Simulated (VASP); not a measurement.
Wanted: the native input for a VASP 6.6.1 run.

```
Task                   : single point
Functional             : PBE
Potentials or basis    : VASP PAW PBE potentials, release 64 (Mn_sv)
Cutoff                 : 680 eV
k mesh                 : 6 × 6 × 4
Occupations            : gaussian, width 0.1 eV
Spin                   : no spin polarisation
Dipole correction      : no
Further INCAR settings : ALGO = Normal; EDIFF = 1e-06; NBANDS = 38
```

The structure of Mn lies in POSCAR:

```
Mn
1.0
    3.7200960862      0.0000000000      0.0000000000
   -1.8600480431      3.2216977151      0.0000000000
    0.0000000000      0.0000000000      4.3123258494
Mn
4
Direct
    0.0000000000      0.0000000000      0.2500000000
    0.0000000000      0.0000000000      0.7500000000
    0.3333333333      0.6666666667      0.7500000000
    0.6666666667      0.3333333333      0.2500000000
```

This isn't the form of Mn at room conditions, which is a 58-atom cubic cell.

The input as run:

INCAR

```
SYSTEM = Mn
PREC = Accurate
ENCUT = 680
EDIFF = 1E-6
ISMEAR = 0
SIGMA = 0.1
LREAL = .FALSE.
LASPH = .TRUE.
NELM = 120
ALGO = Normal
ISIF = 2
LWAVE = .FALSE.
LCHARG = .TRUE.
GGA = PE
LELF = .TRUE.
LVHAR = .TRUE.
NBANDS = 38
GGA_COMPAT = .FALSE.
```

KPOINTS

```
regular mesh
0
G
  6 6 4
  0 0 0
```

Potentials or basis: VASP PAW PBE potentials, release 64 (Mn_sv).

Run with:

```console
$ cat potpaw_PBE.64/Mn_sv/POTCAR > POTCAR
$ mpirun -np 1 vasp_std > vasp.out
```

It gave:

```json
{"Pressure": "-1.3 GPa", "Band gap on the k mesh": "zero (bands 30 and 31 overlap by 0.99 eV)"}
```

Caveat: the k points lie up to 0.36 Å⁻¹ apart, too coarse for converged energies and pressures of a metal; the run has no spin polarisation.

Run time: 70 s on 1 thread of AMD EPYC 7R13 Processor (Zen 3), on a shared host, peak memory 0.18 GiB.
